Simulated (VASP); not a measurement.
CaSe: single point with LDA

CaSe:

```
CELL_PARAMETERS angstrom
0.00000 3.30000 3.30000
3.30000 0.00000 3.30000
3.30000 3.30000 0.00000
ATOMIC_POSITIONS crystal
Ca 0.00000 0.00000 0.00000
Se 0.84841 0.71720 0.71720
```

This cell differs from its parent crystal: all Se atoms moved -0.375 Å, as atom 2 towards its neighbour atom 1 (Ca) at 2.858 Å.

```yaml
Program: VASP 6.6.1
Task: single point
Functional: LDA
Potentials_or_basis: VASP PAW LDA potentials, release 64 (Ca_sv, Se)
Cutoff: 520 eV
k_mesh: 6 × 6 × 6
Occupations: gaussian, width 0.05 eV
Spin: no spin polarisation
Dipole_correction: no
Further_INCAR_settings: ALGO = Normal; EDIFF = 1e-07; NBANDS = 15
```

```json
{
  "Pressure": "-1.6 GPa",
  "Largest force": "0.655 eV/Å",
  "Band gap on the k mesh": "2.52 eV, direct"
}
```

Forces on the atoms (eV/Å):
```
Ca  -0.378  0.378  0.378
Se   0.378 -0.378 -0.378
```

Stress tensor (GPa, compression positive):
```
-1.58  1.41  1.41
 1.41 -1.58 -1.41
 1.41 -1.41 -1.58
```

Levels at points of the mesh, in eV from the valence-band top:
```
           k point  band 5  band 6  band 7  band 8  band 9  band 10  band 11  band 12
(0.00, 0.00, 0.00)  -10.65   -0.53   -0.53    0.00    2.52     4.92     4.92     5.98
(0.50, 0.00, 0.00)  -10.45   -1.41   -0.57   -0.57    5.02     5.16     5.16     5.35
(0.00, 0.50, 0.00)  -10.36   -1.58   -0.21   -0.18    4.31     4.56     5.01     5.44
(0.50, 0.50, 0.00)  -10.29   -1.54   -0.40   -0.28    3.12     4.53     5.53     5.62
```

Run time: 32 s on 1 thread of Intel Xeon 6975P-C, with other jobs on the host, peak memory 0.19 GiB.

Caveat: the cell differs from its parent crystal (all Se atoms moved -0.375 Å, as atom 2 towards its neighbour atom 1 (Ca) at 2.858 Å).
